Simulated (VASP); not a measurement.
The system is SiS2.

```xyz
3
Lattice="1.6403 0.9782 6.0099 -1.5863 0.8846 6.0099 -0.0540 -1.8628 6.0099" Properties=species:S:1:pos:R:3 pbc="T T T"
Si    0.5464    0.3258    0.0000
S     0.5408    0.3235    7.3253
S    -1.0873   -0.6493    4.6946
```

This cell differs from its parent crystal: shear xy strain +5.8%.

Base run:

- Program: VASP 6.6.1
- Functional: r2SCAN
- Potentials or basis: VASP PAW PBE potentials, release 64 (Si, S)
- Cutoff: 520 eV
- k mesh: 10 × 10 × 10
- Occupations: gaussian, width 0.01 eV
- Spin: no spin polarisation

Its results: band gap on the k mesh 0.98 eV, indirect (least direct gap 1.98 eV); pressure 5.3 GPa; largest force 0.073 eV/Å.

**Question.** The run is repeated on the same cell with these changes: functional from r2SCAN to PBE; occupations from gaussian, width 0.01 eV to fermi-dirac, width 0.02 eV. What comes out?

**Answer.** Band gap on the k mesh 0.66 eV, indirect (least direct gap 1.65 eV); pressure 6.8 GPa; largest force 0.185 eV/Å.

Caveats: the PAW data sets were made with another functional, which shifts forces and pressure a little (some runs).

A k mesh can miss the band edges.

Wall time of the runs with 3 atoms in the input: PBE single point, 9.2 min; r2SCAN single point, 36 min. They ran on one MPI rank of Intel Xeon 6975P-C (Granite Rapids). Launch command: `mpirun -np 1 vasp_std > vasp.out`. This isn't a like-for-like benchmark. The hosts were shared with other jobs.
